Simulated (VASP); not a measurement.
# Ni (Fm-3m) in VASP: further runs

Runs on Ni. Level: PBE. Tasks: single point.

All numbers are computed with VASP 6.6.1; they aren't measurements. Logs are shortened: lines on timing, memory, paths and dates and some standing lists are left out, and cuts for length are marked.

## 1. The cell of the first run

Symmetry: Fm-3m, No. 225, cubic system. The conventional cell has a = 3.534 Å, b = 3.534 Å, c = 3.534 Å, α = 90.00°, β = 90.00°, γ = 90.00°. Within 3.3 Å of Ni (site symmetry m-3m) lie 12 Ni at 2.50 Å.

## 2. Single point, PBE (11.04 Å³/atom)

INCAR reads:

```
ALGO = Normal ; EDIFF = 1E-6
ENCUT = 600 ; GGA = PE
GGA_COMPAT = F ; ISIF = 2
ISMEAR = 0 ; LASPH = T
LCHARG = T ; LELF = T
LREAL = F ; LVHAR = T
LWAVE = F ; NBANDS = 11
NELM = 120 ; PREC = Accurate
SIGMA = 0.05
```

KPOINTS reads:

```
k-points
0
Gamma
  22 22 22
```

POSCAR reads:

```
Ni
1.0
    0.0000000000      1.7670580009      1.7670580009
    1.7670580009      0.0000000000      1.7670580009
    1.7670580009      1.7670580009      0.0000000000
Ni
1
Direct
    0.0000000000      0.0000000000      0.0000000000
```

Potentials or basis: VASP PAW PBE potentials, release 64 (Ni).

The run is started by

```bash
> cat potpaw_PBE.64/Ni/POTCAR > POTCAR
> mpirun -np 1 vasp_std > vasp.out
```

OUTCAR:

```text
EDIFF = 1E-6
   ENCUT = 600
   GGA = PE
   ISIF = 2
   ISMEAR = 0
   LASPH = T
   LREAL = F
   NELM = 120
   PREC = Accurate

 ion  position               nearest neighbor table
   1  0.000  0.000  0.000-

  LATTYP: Found a face centered cubic cell.
 ALAT       =     3.5341160018

  Lattice vectors:

 A1 = (   0.0000000000,   1.7670580009,   1.7670580009)
 A2 = (   1.7670580009,   0.0000000000,   1.7670580009)
 A3 = (   1.7670580009,   1.7670580009,   0.0000000000)

Analysis of symmetry for initial positions (statically):
=====================================================================
 Subroutine PRICEL returns:
 Original cell was already a primitive cell.

 Routine SETGRP: Setting up the symmetry group for a
 face centered cubic supercell.

 Subroutine GETGRP returns: Found 48 space group operations
 (whereof 48 operations were pure point group operations)
 out of a pool of 48 trial point group operations.

The static configuration has the point symmetry O_h .

Analysis of symmetry for dynamics (positions and initial velocities):
=====================================================================
 Subroutine PRICEL returns:
 Original cell was already a primitive cell.

 Routine SETGRP: Setting up the symmetry group for a
 face centered cubic supercell.

 Subroutine GETGRP returns: Found 48 space group operations
 (whereof 48 operations were pure point group operations)
 out of a pool of 48 trial point group operations.

The dynamic configuration has the point symmetry O_h .

 Subroutine INISYM returns: Found 48 space group operations
 (whereof 48 operations are pure point group operations),
 and found     1 'primitive' translations

----------------------------------------------------------------------------------------

                                     Primitive cell

  volume of cell :      11.0353

  direct lattice vectors                    reciprocal lattice vectors
     0.000000000  1.767058001  1.767058001    -0.282956190  0.282956190  0.282956190
     1.767058001  0.000000000  1.767058001     0.282956190 -0.282956190  0.282956190
     1.767058001  1.767058001  0.000000000     0.282956190  0.282956190 -0.282956190

  length of vectors
     2.498997390  2.498997390  2.498997390     0.490094498  0.490094498  0.490094498

  position of ions in fractional coordinates (direct lattice)
     0.000000000  0.000000000  0.000000000

  ion indices of the primitive-cell ions
   primitive index   ion index
                 1           1
[... 78 lines left out ...]
   ISIF   =      2    stress and relaxation
   ISYM   =      2    0-nonsym 1-usesym 2-fastsym
   POTIM  = 0.5000    time-step for ionic-motion
   TEBEG  =    0.0;   TEEND  =   0.0 temperature during run
   PSTRESS=    0.0 pullay stress
   NELECT =      10.0000    total number of electrons
   NUPDOWN=      -1.0000    fix difference up-down
   EMIN   =  10.00;   EMAX   =-10.00  energy-range for DOS
   EFERMI =   0.00;   METHOD = LEGACY
   ISMEAR =     0;   SIGMA  =   0.05  broadening in eV -4-tet -1-fermi 0-gaus
   EFERMI_NEDOS =   21; number of points for ismear=-14 and -15
   IALGO  =     38    algorithm
   IMIX   =      4    mixing-type and parameters
     AMIX     =   0.40;   BMIX     =  1.00
     AMIX_MAG =   1.60;   BMIX_MAG =  1.00
  volume/ion in A,a.u.               =      11.04        74.47
  Fermi-wavevector in a.u.,A,eV,Ry     =   1.584215  2.993732 34.147032  2.509736
  Thomas-Fermi vector in A             =   2.683866
   LORBIT       =      0    0 simple, 1 ext, 2 COOP (PROOUT), +10 PAW based schemes
   GGA     = PE    functional components
   LHFCALC =     F    Hartree Fock is set to
   AEXX    =    0.0000 exact exchange contribution
   IVDW    =     0    specifies the selected vdW correction
   LEPSILON=     F    determine dielectric tensor
   LRPA    =     F    only Hartree local field effects (RPA)
 non-spin polarized calculation
 Gauss-broadening in eV      SIGMA  =   0.05
  energy-cutoff  :      600.00
  volume of cell :       11.04
 maximum number of plane-waves:       380
   NGX =  9   NGY =  9   NGZ =  9

 number of electron      10.0000010 magnetization

 Free energy of the ion-electron system (eV)
  ---------------------------------------------------
  ext. energy  EPLUGINS =         0.00000000
  ---------------------------------------------------
  free energy    TOTEN  =        -5.41086639 eV

  energy without entropy =       -5.40467031  energy(sigma->0) =       -5.40776835

 E-fermi :   8.9648     XC(G=0): -13.1706

 val. band max:        8.9613296206   @ k =   0.4545   0.0909   0.0000
 cond. band min:       8.9653684323   @ k =   0.3636   0.2727   0.0909
 fundamental gap:      0.0040388117
 Fermi energy:         8.9647875466

 k-point     1 :       0.0000    0.0000    0.0000
  band No.  band energies     occupation
      1       0.2469      2.00000
      2       7.1712      2.00000
      3       7.1712      2.00000
      4       7.1712      2.00000
      5       8.2454      2.00000
      6       8.2454      2.00000
      7      32.6958      0.00000
      8      36.5216      0.00000
      9      36.5216      0.00000
     10      36.5216      0.00000
     11      39.4760      0.00000
[... 309 lines left out ...]
 k-point    24 :      -0.4545    0.0455    0.0000
  band No.  band energies     occupation
      1       4.6764      2.00000
      2       7.0987      2.00000
      3       7.1600      2.00000
      4       8.2843      2.00000
      5       8.9275      1.70791
      6       9.4931      0.00000
      7      15.2006      0.00000
      8      30.7486      0.00000
      9      32.7882      0.00000
     10      33.3965      0.00000
     11      36.9518      0.00000

 [... further k-points ...]

------------------------ aborting loop because EDIFF is reached ----------------------------------------

  FORCE on cell =-STRESS in cart. coord.  units (eV):
  Direction    XX          YY          ZZ          XY          YZ          ZX
  --------------------------------------------------------------------------------------
  -------------------------------------------------------------------------------------
  Total       -0.2641515     -0.2641515     -0.2641515      0.0000000      0.0000000      0.0000000
  in kB      -38.3514018    -38.3514018    -38.3514018      0.0000000      0.0000000      0.0000000
  external PRESSURE =     -38.3514018 kB  Pullay stress =       0.0000000 kB

 VOLUME and BASIS-vectors are now :
 -----------------------------------------------------------------------------
  energy-cutoff  :      600.00
  volume of cell :       11.04
      direct lattice vectors                 reciprocal lattice vectors
     0.000000000  1.767058001  1.767058001    -0.282956190  0.282956190  0.282956190
     1.767058001  0.000000000  1.767058001     0.282956190 -0.282956190  0.282956190
     1.767058001  1.767058001  0.000000000     0.282956190  0.282956190 -0.282956190

 POSITION                                       TOTAL-FORCE (eV/Angst)
 -----------------------------------------------------------------------------------
      0.00000      0.00000      0.00000         0.000000      0.000000      0.000000
 -----------------------------------------------------------------------------------
    total drift:                               -0.000000     -0.000000     -0.000000

  FREE ENERGIE OF THE ION-ELECTRON SYSTEM (eV)
  ---------------------------------------------------
  free  energy   TOTEN  =        -5.4108663888 eV

  energy  without entropy=       -5.4046703148  energy(sigma->0) =       -5.40776835
```

OSZICAR:

```text
N       E                     dE             d eps       ncg     rms          rms(c)
DAV:   1     0.321998137486E+02    0.32200E+02   -0.54254E+03  7347   0.138E+03
DAV:   2    -0.538205213269E+01   -0.37582E+02   -0.35605E+02  7437   0.182E+02
DAV:   3    -0.644860918427E+01   -0.10666E+01   -0.10536E+01  8094   0.356E+01
DAV:   4    -0.645828689944E+01   -0.96777E-02   -0.96728E-02  8164   0.306E+00
DAV:   5    -0.645848596876E+01   -0.19907E-03   -0.19906E-03  8124   0.425E-01    0.958E+00
DAV:   6    -0.579364669273E+01    0.66484E+00   -0.15946E+01  8670   0.555E+01    0.606E+00
DAV:   7    -0.542947660685E+01    0.36417E+00   -0.29782E+00  8596   0.221E+01    0.164E+00
DAV:   8    -0.541274348357E+01    0.16733E-01   -0.27651E-02 10304   0.167E+00    0.472E-01
DAV:   9    -0.541085351810E+01    0.18900E-02   -0.23656E-03 10676   0.342E-01    0.741E-02
DAV:  10    -0.541086884718E+01   -0.15329E-04   -0.19117E-05  7696   0.437E-02    0.400E-02
DAV:  11    -0.541086638113E+01    0.24660E-05   -0.60475E-07  5976   0.111E-02    0.260E-03
DAV:  12    -0.541086638883E+01   -0.76968E-08   -0.65609E-08  4016   0.259E-03
   1 F= -.54108664E+01 E0= -.54077684E+01  d E =-.619607E-02
```

Wall time 32 s (1 thread of AMD EPYC 7R43 (Zen 3), shared host); peak memory 0.12 GiB.

Results:

| Property | Result |
| --- | --- |
| Free energy | -5.4109 eV |
| Pressure | -3.8 GPa |
| Band gap on the k mesh | zero (bands 5 and 6 overlap by 0.94 eV) |

Caveat: the cell stands under tension; the run has no spin polarisation. Spin polarisation is off, so any magnetic state and its effect on volume and gap are missing.

## 3. Single point, PBE (10.82 Å³/atom)

This run uses another cell than the first one, of 10.82 Å³/atom.

INCAR reads:

```
PREC = Accurate
ENCUT = 600
EDIFF = 1E-6
ISMEAR = 0
SIGMA = 0.05
LREAL = F
LASPH = T
NELM = 120
ALGO = Normal
ISIF = 2
LWAVE = F
LCHARG = T
GGA = PE
LELF = T
LVHAR = T
NBANDS = 11
GGA_COMPAT = F
```

KPOINTS reads:

```
regular mesh
0
Gamma
  22 22 22
```

POSCAR reads:

```
Ni
1.0
    0.0000000000      1.7554322827      1.7554322827
    1.7554322827      0.0000000000      1.7554322827
    1.7554322827      1.7554322827      0.0000000000
Ni
1
Direct
    0.0000000000      0.0000000000      0.0000000000
```

Potentials or basis: VASP PAW PBE potentials, release 64 (Ni).

The run is started by

```bash
> cat potpaw_PBE.64/Ni/POTCAR > POTCAR
> mpirun -np 1 vasp_std > vasp.out
```

It took 48 s on 1 thread of Intel Xeon 8481C, shared host; peak memory 0.16 GiB.

Results (log left out):

```yaml
Free_energy: -5.4135 eV
Pressure: -0.1 GPa
Band_gap_on_the_k_mesh: zero (bands 5 and 6 overlap by 0.97 eV)
```

Levels at points of the mesh, in eV from the Fermi level:
| k point | band 2 | band 3 | band 4 | band 5 | band 6 | band 7 | band 8 | band 9 |
| --- | --- | --- | --- | --- | --- | --- | --- | --- |
| (0.00, 0.00, 0.00) | -1.85 | -1.85 | -1.85 | -0.74 | -0.74 | 23.90 | 27.88 | 27.88 |
| (0.50, 0.00, 0.00) | -1.89 | -1.89 | -0.12 | 0.00 | 0.00 | 6.13 | 22.39 | 25.03 |
| (0.50, 0.50, 0.00) | -3.69 | -0.01 | 0.19 | 0.19 | 2.64 | 9.61 | 15.09 | 15.09 |

Caveat: the run has no spin polarisation.

## 4. Single point, PBE

This run uses another cell than the first one, of 10.94 Å³/atom.

Edit INCAR of step 3 so:

```diff
@@ -11,6 +11,4 @@
 LWAVE = F
-LCHARG = T
+LCHARG = F
 GGA = PE
-LELF = T
-LVHAR = T
 NBANDS = 11
```

KPOINTS is that of step 3.

POSCAR reads:

```
Ni
1.0
    0.0000000000      1.7619350000      1.7619350000
    1.7619350000      0.0000000000      1.7619350000
    1.7619350000      1.7619350000      0.0000000000
Ni
1
Direct
    0.0000000000      0.0000000000      0.0000000000
```

The run is started by

```bash
> cat potpaw_PBE.64/Ni/POTCAR > POTCAR
> mpirun -np 1 vasp_std > vasp.out
```

Wall time 32 s (1 thread of Intel Xeon (Emerald Rapids), shared host); peak memory 0.16 GiB.

It converged, with:

- Free energy: -5.4127 eV
- Pressure: -2.2 GPa
- Band gap on the k mesh: zero (bands 5 and 6 overlap by 0.96 eV)

Levels at points of the mesh, in eV from the Fermi level:
| k point | band 3 | band 4 | band 5 | band 6 | band 7 | band 8 |
| --- | --- | --- | --- | --- | --- | --- |
| (0.00, 0.00, 0.00) | -1.82 | -1.82 | -0.73 | -0.73 | 23.80 | 27.70 |
| (0.50, 0.00, 0.00) | -1.86 | -0.10 | 0.00 | 0.00 | 6.05 | 22.31 |
| (0.50, 0.50, 0.00) | -0.01 | 0.18 | 0.18 | 2.64 | 9.51 | 14.99 |

Caveat: the run has no spin polarisation. Spin polarisation is off, so any magnetic state and its effect on volume and gap are missing.

## 5. Single point, PBE (10.78 Å³/atom)

This run uses another cell than the first one, of 10.78 Å³/atom.

INCAR reads:

```
PREC = Accurate
ENCUT = 600
EDIFF = 1E-6
ISMEAR = 0
SIGMA = 0.05
LREAL = False
LASPH = True
NELM = 120
ALGO = Normal
ISIF = 2
LWAVE = False
LCHARG = True
GGA = PE
LELF = True
LVHAR = True
NBANDS = 11
GGA_COMPAT = False
```

KPOINTS is that of step 4.

POSCAR reads:

```
Ni
1.0
    0.0000000000      1.7532767339      1.7532767339
    1.7532767339      0.0000000000      1.7532767339
    1.7532767339      1.7532767339      0.0000000000
Ni
1
Direct
    0.0000000000      0.0000000000      0.0000000000
```

Potentials or basis: VASP PAW PBE potentials, release 64 (Ni).

The run is started by

```bash
> cat potpaw_PBE.64/Ni/POTCAR > POTCAR
> mpirun -np 1 vasp_std > vasp.out
```

OUTCAR:

```text
PREC = Accurate
   ENCUT = 600
   EDIFF = 1E-6
   ISMEAR = 0
   LREAL = False
   LASPH = True
   NELM = 120
   ISIF = 2
   GGA = PE

 ion  position               nearest neighbor table
   1  0.000  0.000  0.000-

  LATTYP: Found a face centered cubic cell.
 ALAT       =     3.5065534678

  Lattice vectors:

 A1 = (   0.0000000000,   1.7532767339,   1.7532767339)
 A2 = (   1.7532767339,   0.0000000000,   1.7532767339)
 A3 = (   1.7532767339,   1.7532767339,   0.0000000000)

[... 513 lines left out ...]
     11      37.6902      0.00000

 [... further k-points ...]

------------------------ aborting loop because EDIFF is reached ----------------------------------------

  FORCE on cell =-STRESS in cart. coord.  units (eV):
  Direction    XX          YY          ZZ          XY          YZ          ZX
  --------------------------------------------------------------------------------------
  -------------------------------------------------------------------------------------
  Total        0.0462413      0.0462413      0.0462413     -0.0000000      0.0000000      0.0000000
  in kB        6.8732103      6.8732103      6.8732103     -0.0000000      0.0000000      0.0000000
  external PRESSURE =       6.8732103 kB  Pullay stress =       0.0000000 kB

 VOLUME and BASIS-vectors are now :
 -----------------------------------------------------------------------------
  energy-cutoff  :      600.00
  volume of cell :       10.78
      direct lattice vectors                 reciprocal lattice vectors
     0.000000000  1.753276734  1.753276734    -0.285180309  0.285180309  0.285180309
     1.753276734  0.000000000  1.753276734     0.285180309 -0.285180309  0.285180309
     1.753276734  1.753276734  0.000000000     0.285180309  0.285180309 -0.285180309

 POSITION                                       TOTAL-FORCE (eV/Angst)
 -----------------------------------------------------------------------------------
      0.00000      0.00000      0.00000         0.000000      0.000000      0.000000
 -----------------------------------------------------------------------------------
    total drift:                                0.000000      0.000000      0.000000

  FREE ENERGIE OF THE ION-ELECTRON SYSTEM (eV)
  ---------------------------------------------------
  free  energy   TOTEN  =        -5.4134072142 eV

  energy  without entropy=       -5.4074166903  energy(sigma->0) =       -5.41041195
```

stdout:

```text
POSCAR found type information on POSCAR Ni
 POSCAR found :  1 types and       1 ions
 scaLAPACK will be used
 LDA part: xc-table for (Slater+PW92), standard interpolation
 POSCAR, INCAR and KPOINTS ok, starting setup
 FFT: planning ... GRIDC
 FFT: planning ... GRID_SOFT
 FFT: planning ... GRID
 WAVECAR not read
 entering main loop
```

Run time: 32 s. Hardware: 1 thread of Intel Xeon 8481C, shared host; peak memory 0.16 GiB.

Results:

* Free energy: -5.4134 eV
* Pressure: 0.7 GPa
* Band gap on the k mesh: zero (bands 5 and 6 overlap by 0.98 eV)

Levels at points of the mesh, in eV from the Fermi level:
| k point | band 3 | band 4 | band 5 | band 6 | band 7 | band 8 |
| --- | --- | --- | --- | --- | --- | --- |
| (0.00, 0.00, 0.00) | -1.86 | -1.86 | -0.74 | -0.74 | 23.93 | 27.94 |
| (0.50, 0.00, 0.00) | -1.90 | -0.13 | 0.00 | 0.00 | 6.15 | 22.42 |
| (0.50, 0.50, 0.00) | -0.01 | 0.19 | 0.19 | 2.64 | 9.64 | 15.13 |

Caveat: the run has no spin polarisation. Spin polarisation is off, so any magnetic state and its effect on volume and gap are missing.

## 6. Overview

```tsv
cell	gap on the mesh (eV)	pressure (GPa)
a = 2.499 Å, angles 60.0°, 1 atom	none	-3.8
a = 2.483 Å, angles 60.0°, 1 atom	none	-0.1
a = 2.492 Å, angles 60.0°, 1 atom	none	-2.2
a = 2.480 Å, angles 60.0°, 1 atom	none	0.7
```

Alike in all rows: task single point; level PBE; potentials or basis VASP PAW PBE potentials, release 64 (Ni); no spin polarisation; k mesh 22 × 22 × 22; cutoff (eV) 600; smearing gaussian 0.05 eV.

Caveats: the run has no spin polarisation; the cell stands under tension (at least some runs).

Absolute energies hang on the potentials; compare differences alone.
